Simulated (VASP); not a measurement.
A run of VASP 6.6.1:

The input INCAR:

```
  ALGO = Normal
  EDIFF = 1E-7
  EDIFFG = -0.01
  ENCUT = 600
  GGA = PE
  IBRION = 2
  ISIF = 3
  ISMEAR = 0
  LASPH = T
  LCHARG = F
  LREAL = F
  LWAVE = F
  NELM = 100
  NSW = 100
  PREC = Accurate
  SIGMA = 0.1
```

The input KPOINTS:

```
k-points
0
Gamma
  8 8 12
```

File POSCAR:

```
Si2B3
1.0
    5.6663564948      0.0000000000      0.0000000000
    0.0000000000      5.6663564948      0.0000000000
    0.0000000000      0.0000000000      3.0961144257
Si B
4 6
Direct
    0.3500997020      0.8500997020      0.0000000000
    0.1499002980      0.3500997020      0.0000000000
    0.6499002980      0.1499002980      0.0000000000
    0.8500997020      0.6499002980      0.0000000000
    0.0000000000      0.0000000000      0.0000000000
    0.5000000000      0.5000000000      0.0000000000
    0.1707386529      0.6707386529      0.5000000000
    0.3292613471      0.1707386529      0.5000000000
    0.8292613471      0.3292613471      0.5000000000
    0.6707386529      0.8292613471      0.5000000000
```

Potentials or basis: VASP PAW PBE potentials, release 64 (Si, B).

Run with:

```sh
$ cat potpaw_PBE.64/Si/POTCAR potpaw_PBE.64/B/POTCAR > POTCAR
$ mpirun -np 1 vasp_std > vasp.out
```

Hardware: 1 thread of Oxide Virtual Turin-like Processor, on a shared host.

Q: How long does it take, and how much memory?

A: Wall time 12 min on 1 thread of Oxide Virtual Turin-like Processor (shared host), peak memory 0.36 GiB. Counts: scf iterations 33, k points 105, ion steps 4.
